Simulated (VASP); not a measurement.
# SiSn2 (I4/mcm) in VASP: single point with PBE

Aim: the single point of SiSn2 with PBE.

All numbers are computed with VASP 6.6.1; they aren't measurements. Logs are shortened: lines on timing, memory, paths and dates and some standing lists are left out, and cuts for length are marked.

## Step 1: The cell of the first run

Symmetry: I4/mcm, No. 140, tetragonal system. The conventional cell has a = 7.022 Å, b = 7.022 Å, c = 5.860 Å, α = 90.00°, β = 90.00°, γ = 90.00°. Within 3.9 Å of Si (site symmetry 422) lie 2 Si at 2.93 Å and 8 Sn at 3.03 Å. Sn (site symmetry m2m) has 4 Si at 3.03 Å and 11 Sn at 3.11 to 3.75 Å within 4.0 Å.

## Step 2: Single point, PBE

Input file INCAR:

```
  ALGO = Normal
  EDIFF = 1E-6
  ENCUT = 500
  GGA = PE
  GGA_COMPAT = False
  ISIF = 2
  ISMEAR = 0
  LASPH = True
  LCHARG = False
  LREAL = False
  LWAVE = False
  NBANDS = 41
  NELM = 120
  PREC = Accurate
  SIGMA = 0.2
```

Input file KPOINTS:

```
k-points
0
Gamma
  4 4 4
```

Input file POSCAR:

```
SiSn2
1.0
   -3.5110950292      3.5110950292      2.9298219800
    3.5110950292     -3.5110950292      2.9298219800
    3.5110950292      3.5110950292     -2.9298219800
Si Sn
2 4
Direct
    0.7500000000      0.7500000000      0.0000000000
    0.2500000000      0.2500000000      0.0000000000
    0.8434048231      0.3434048231      0.1868096462
    0.1565951769      0.6565951769      0.8131903538
    0.6565951769      0.8434048231      0.5000000000
    0.3434048231      0.1565951769      0.5000000000
```

Potentials or basis: VASP PAW PBE potentials, release 64 (Si, Sn_d).

Command:

```
$ cat potpaw_PBE.64/Si/POTCAR potpaw_PBE.64/Sn_d/POTCAR > POTCAR
$ mpirun -np 1 vasp_std > vasp.out
```

OUTCAR:

```text
EDIFF = 1E-6
   ENCUT = 500
   GGA = PE
   ISIF = 2
   ISMEAR = 0
   LASPH = True
   LREAL = False
   NELM = 120
   PREC = Accurate

 ion  position               nearest neighbor table
   1  0.750  0.750  0.000-   2 2.93   2 2.93   4 3.03   3 3.03   4 3.03   3 3.03   5 3.03   6 3.03
                             6 3.03   5 3.03
   2  0.250  0.250  0.000-   1 2.93   1 2.93   4 3.03   3 3.03   4 3.03   3 3.03   6 3.03   5 3.03
                             5 3.03   6 3.03
   3  0.843  0.343  0.187-   1 3.03   2 3.03   1 3.03   2 3.03   4 3.11   4 3.47   4 3.47   6 3.66
                             5 3.66   6 3.66   5 3.66   6 3.75   5 3.75   6 3.75   5 3.75
   4  0.157  0.657  0.813-   1 3.03   2 3.03   1 3.03   2 3.03   3 3.11   3 3.47   3 3.47   5 3.66
                             6 3.66   6 3.66   5 3.66   5 3.75   6 3.75   6 3.75   5 3.75
   5  0.657  0.843  0.500-   2 3.03   1 3.03   1 3.03   2 3.03   6 3.11   6 3.47   6 3.47   4 3.66
                             3 3.66   4 3.66   3 3.66   4 3.75   3 3.75   3 3.75   4 3.75
   6  0.343  0.157  0.500-   1 3.03   2 3.03   2 3.03   1 3.03   5 3.11   5 3.47   5 3.47   4 3.66
                             3 3.66   4 3.66   3 3.66   4 3.75   3 3.75   3 3.75   4 3.75

  LATTYP: Found a body centered tetragonal cell.
 ALAT       =     7.0221900584
 C/A-ratio  =     0.8344467910

  Lattice vectors:

 A1 = (  -3.5110950292,   3.5110950292,   2.9298219800)
 A2 = (   3.5110950292,  -3.5110950292,   2.9298219800)
 A3 = (   3.5110950292,   3.5110950292,  -2.9298219800)

Analysis of symmetry for initial positions (statically):
=====================================================================
 Subroutine PRICEL returns:
 Original cell was already a primitive cell.

 Routine SETGRP: Setting up the symmetry group for a
 body centered tetragonal supercell.

 Subroutine GETGRP returns: Found 16 space group operations
 (whereof  8 operations were pure point group operations)
 out of a pool of 16 trial point group operations.

The static configuration has the point symmetry C_4h.
 The point group associated with its full space group is D_4h.

Analysis of symmetry for dynamics (positions and initial velocities):
=====================================================================
 Subroutine PRICEL returns:
 Original cell was already a primitive cell.

 Routine SETGRP: Setting up the symmetry group for a
 body centered tetragonal supercell.

 Subroutine GETGRP returns: Found 16 space group operations
 (whereof  8 operations were pure point group operations)
 out of a pool of 16 trial point group operations.

The dynamic configuration has the point symmetry C_4h.
 The point group associated with its full space group is D_4h.

 Subroutine INISYM returns: Found 16 space group operations
 (whereof  8 operations are pure point group operations),
 and found     1 'primitive' translations

----------------------------------------------------------------------------------------

                                     Primitive cell

  volume of cell :     144.4729

  direct lattice vectors                    reciprocal lattice vectors
    -3.511095029  3.511095029  2.929821980     0.000000000  0.142405716  0.170658833
     3.511095029 -3.511095029  2.929821980     0.142405716  0.000000000  0.170658833
     3.511095029  3.511095029 -2.929821980     0.142405716  0.142405716  0.000000000

  length of vectors
     5.765364988  5.765364988  5.765364988     0.222269713  0.222269713  0.201392094

  position of ions in fractional coordinates (direct lattice)
     0.750000000  0.750000000  0.000000000
     0.250000000  0.250000000  0.000000000
     0.843404823  0.343404823  0.186809646
     0.156595177  0.656595177  0.813190354
     0.656595177  0.843404823  0.500000000
     0.343404823  0.156595177  0.500000000

  ion indices of the primitive-cell ions
   primitive index   ion index
                 1           1
                 2           2
                 3           3
                 4           4
                 5           5
                 6           6

----------------------------------------------------------------------------------------

 KPOINTS: k-points

Automatic generation of k-mesh.
 Grid dimensions read from file:
 generate k-points for:    4    4    4

 Generating k-lattice:

  Cartesian coordinates                     Fractional coordinates (reciprocal lattice)
     0.000000000  0.035601429  0.042664708     0.250000000  0.000000000  0.000000000
     0.035601429  0.000000000  0.042664708     0.000000000  0.250000000  0.000000000
     0.035601429  0.035601429  0.000000000     0.000000000  0.000000000  0.250000000

  Length of vectors
     0.055567428  0.055567428  0.050348024

  Shift w.r.t. Gamma in fractional coordinates (k-lattice)
     0.000000000  0.000000000  0.000000000

 Subroutine IBZKPT returns following result:
 ===========================================

 Found     13 irreducible k-points:

 Following reciprocal coordinates:
            Coordinates               Weight
  0.000000  0.000000  0.000000      1.000000
  0.250000 -0.000000  0.000000      8.000000
  0.500000 -0.000000  0.000000      4.000000
  0.250000  0.250000  0.000000      8.000000
  0.500000  0.250000  0.000000     16.000000
 -0.250000  0.250000  0.000000      4.000000
  0.500000  0.500000  0.000000      2.000000
  0.250000  0.250000  0.250000      2.000000
 -0.250000  0.250000  0.250000      4.000000
  0.500000  0.500000  0.250000      4.000000
 -0.250000  0.500000  0.250000      8.000000
 -0.250000 -0.250000  0.250000      2.000000
  0.500000  0.500000  0.500000      1.000000
   k-points           NKPTS =     13   k-points in BZ     NKDIM =     13   number of bands    NBANDS=     41
   number of dos      NEDOS =    301   number of ions     NIONS =      6
   total plane-waves  NPLWV =  74088
   dimension x,y,z NGX =    42 NGY =   42 NGZ =   42
   dimension x,y,z NGXF=    84 NGYF=   84 NGZF=   84
   ions per type =               2   4
   NGX,Y,Z   is equivalent  to a cutoff of  12.11, 12.11, 12.11 a.u.
   NGXF,Y,Z  is equivalent  to a cutoff of  24.22, 24.22, 24.22 a.u.
 SYSTEM =  unknown system
   PREC   = accura    normal or accurate (medium, high low for compatibility)
   ISTART =      0    job   : 0-new  1-cont  2-samecut
   ICHARG =      2    charge: 1-file 2-atom 10-const
   ISPIN  =      1    spin polarized calculation?
   LNONCOLLINEAR =      F non collinear calculations
   LSORBIT =      F    spin-orbit coupling
   LASPH  =      T    aspherical Exc in radial PAW
   ENCUT  =  500.0 eV  36.75 Ry    6.06 a.u.  10.51 10.51 10.51*2*pi/ulx,y,z
   NELM   =    120;   NELMIN=  2; NELMDL= -5     # of ELM steps
   EDIFF  = 0.1E-05   stopping-criterion for ELM
   LREAL  =      F    real-space projection
   EDIFFG = 0.1E-04   stopping-criterion for IOM
   NSW    =      0    number of steps for IOM
   IBRION =     -1    ionic relax: 0-MD 1-quasi-New 2-CG
   NFREE  =      0    steps in history (QN), initial steepest desc. (CG)
   ISIF   =      2    stress and relaxation
   ISYM   =      2    0-nonsym 1-usesym 2-fastsym
   POTIM  = 0.5000    time-step for ionic-motion
   TEBEG  =    0.0;   TEEND  =   0.0 temperature during run
   PSTRESS=    0.0 pullay stress
   NELECT =      64.0000    total number of electrons
   NUPDOWN=      -1.0000    fix difference up-down
   EMIN   =  10.00;   EMAX   =-10.00  energy-range for DOS
   EFERMI =   0.00;   METHOD = LEGACY
   ISMEAR =     0;   SIGMA  =   0.20  broadening in eV -4-tet -1-fermi 0-gaus
   EFERMI_NEDOS =   21; number of points for ismear=-14 and -15
   IALGO  =     38    algorithm
   IMIX   =      4    mixing-type and parameters
     AMIX     =   0.40;   BMIX     =  1.00
     AMIX_MAG =   1.60;   BMIX_MAG =  1.00
  volume/ion in A,a.u.               =      24.08       162.49
  Fermi-wavevector in a.u.,A,eV,Ry     =   1.247975  2.358332 21.190293  1.557443
  Thomas-Fermi vector in A             =   2.382083
   LORBIT       =      0    0 simple, 1 ext, 2 COOP (PROOUT), +10 PAW based schemes
   GGA     = PE    functional components
   LHFCALC =     F    Hartree Fock is set to
   AEXX    =    0.0000 exact exchange contribution
   IVDW    =     0    specifies the selected vdW correction
   LEPSILON=     F    determine dielectric tensor
   LRPA    =     F    only Hartree local field effects (RPA)
 non-spin polarized calculation
 Gauss-broadening in eV      SIGMA  =   0.20
  energy-cutoff  :      500.00
  volume of cell :      144.47
 maximum number of plane-waves:      3687
   NGX = 21   NGY = 21   NGZ = 21

 number of electron      64.0000018 magnetization

 Free energy of the ion-electron system (eV)
  ---------------------------------------------------
  ext. energy  EPLUGINS =         0.00000000
  ---------------------------------------------------
  free energy    TOTEN  =       -24.44747755 eV

  energy without entropy =      -24.37262061  energy(sigma->0) =      -24.41004908

 E-fermi :   7.8810     XC(G=0): -10.3424

 val. band max:        7.8578861847   @ k =  -0.2500   0.2500   0.2500
 cond. band min:       7.8853252498   @ k =   0.5000   0.5000   0.2500
 fundamental gap:      0.0274390651
 Fermi energy:         7.8810161850

 k-point     1 :       0.0000    0.0000    0.0000
  band No.  band energies     occupation
      1     -13.5810      2.00000
      2     -13.5712      2.00000
      3     -13.5712      2.00000
      4     -13.5490      2.00000
      5     -13.5490      2.00000
      6     -13.5452      2.00000
[... 33 lines left out ...]
     40      13.4693      0.00000
     41      14.2700      0.00000

 k-point     2 :       0.2500   -0.0000    0.0000
  band No.  band energies     occupation
      1     -13.5885      2.00000
      2     -13.5832      2.00000
      3     -13.5733      2.00000
      4     -13.5548      2.00000
      5     -13.5493      2.00000
      6     -13.5402      2.00000
[... 473 lines left out ...]
     40      11.8878      0.00000
     41      11.8878      0.00000

 k-point    13 :       0.5000    0.5000    0.5000
  band No.  band energies     occupation
      1     -13.6002      2.00000
      2     -13.5956      2.00000
      3     -13.5941      2.00000
      4     -13.5507      2.00000
      5     -13.5407      2.00000
      6     -13.5407      2.00000
[... 33 lines left out ...]
     40      12.1529      0.00000
     41      12.1532      0.00000

------------------------ aborting loop because EDIFF is reached ----------------------------------------

  FORCE on cell =-STRESS in cart. coord.  units (eV):
  Direction    XX          YY          ZZ          XY          YZ          ZX
  --------------------------------------------------------------------------------------
  -------------------------------------------------------------------------------------
  Total       -0.0401776     -0.0401776     -0.5286334      0.0000000      0.0000000     -0.0000000
  in kB       -0.4455618     -0.4455618     -5.8624450      0.0000000      0.0000000     -0.0000000
  external PRESSURE =      -2.2511895 kB  Pullay stress =       0.0000000 kB

 VOLUME and BASIS-vectors are now :
 -----------------------------------------------------------------------------
  energy-cutoff  :      500.00
  volume of cell :      144.47
      direct lattice vectors                 reciprocal lattice vectors
    -3.511095029  3.511095029  2.929821980     0.000000000  0.142405716  0.170658833
     3.511095029 -3.511095029  2.929821980     0.142405716  0.000000000  0.170658833
     3.511095029  3.511095029 -2.929821980     0.142405716  0.142405716  0.000000000

 POSITION                                       TOTAL-FORCE (eV/Angst)
 -----------------------------------------------------------------------------------
      0.00000      0.00000      4.39473         0.000000     -0.000000      0.000000
      0.00000      0.00000      1.46491         0.000000      0.000000      0.000000
     -1.09964      2.41145      2.92982         0.010965      0.010965      0.000000
      4.61074      1.09964     -0.00000        -0.010965     -0.010965     -0.000000
      2.41145      1.09964      2.92982         0.010965     -0.010965      0.000000
      1.09964      2.41145      0.00000        -0.010965      0.010965     -0.000000
 -----------------------------------------------------------------------------------
    total drift:                                0.000000      0.000000      0.000000

  FREE ENERGIE OF THE ION-ELECTRON SYSTEM (eV)
  ---------------------------------------------------
  free  energy   TOTEN  =       -24.4474775451 eV

  energy  without entropy=      -24.3726206063  energy(sigma->0) =      -24.41004908
```

Wall time 66 s (1 thread of Intel Xeon 8481C, shared host); peak memory 0.27 GiB.

What came out:

* Free energy: -24.4475 eV
* Pressure: -0.2 GPa
* Largest force: 0.016 eV/Å
* Band gap on the k mesh: zero (bands 32 and 33 overlap by 2.49 eV)

Forces in eV/Å, atoms in the order of the input:
```
Si   0.000  0.000  0.000
Si   0.000  0.000  0.000
Sn   0.011  0.011  0.000
Sn  -0.011 -0.011  0.000
Sn   0.011 -0.011  0.000
Sn  -0.011  0.011  0.000
```

Caveat: spin-orbit coupling is left out, which moves the levels of the heavy elements.

The gap in the log of VASP goes by the Fermi energy; the results here count the filled bands.